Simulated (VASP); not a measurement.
**AlN: single point with PBE+D3(BJ)**

AlN, a slab with vacuum:

```xyz
4
Lattice="3.1211 0.0000 0.0000 -1.5605 2.7029 0.0000 0.0000 0.0000 17.5000" Properties=species:S:1:pos:R:3 pbc="T T T"
Al    0.0000    1.8020    4.5000
Al    2.0807    0.6007    9.2000
N     1.5605    0.9010    4.5000
N     0.5202    1.5016    9.2000
```

This cell differs from its parent crystal: layers slid over each other.

```yaml
Program: VASP 6.6.1
Task: single point
Functional: PBE
Dispersion: D3(BJ)
Potentials_or_basis: VASP PAW PBE potentials, release 64 (Al, N)
Cutoff: 520 eV
k_mesh: 9 × 9 × 1
Occupations: gaussian, width 0.05 eV
Spin: no spin polarisation
Dipole_correction: yes
Further_INCAR_settings: ALGO = Normal; EDIFF = 1e-06; NBANDS = 16; NELMDL = -8
```

```
Largest force              : 0.066 eV/Å
Band gap on the k mesh     : 2.55 eV (least direct gap 3.28 eV)
Dispersion energy per atom : -0.111 eV
```

Forces on the atoms (eV/Å):
```
Al   0.002 -0.001  0.066
Al  -0.002  0.001 -0.066
N    0.005 -0.003  0.007
N   -0.005  0.003 -0.007
```

Levels at points of the mesh, in eV from the valence-band top:
| k point | band 4 | band 5 | band 6 | band 7 | band 8 | band 9 | band 10 | band 11 | band 12 | band 13 |
| --- | --- | --- | --- | --- | --- | --- | --- | --- | --- | --- |
| (0.00, 0.00, 0.00) | -2.12 | -0.73 | -0.73 | -0.73 | -0.73 | 2.55 | 3.51 | 4.90 | 5.83 | 6.21 |

It took 62 s on 1 thread of Intel Xeon 8481C, on a shared host, peak memory 0.28 GiB.

Caveat: the cell differs from its parent crystal (layers slid over each other).
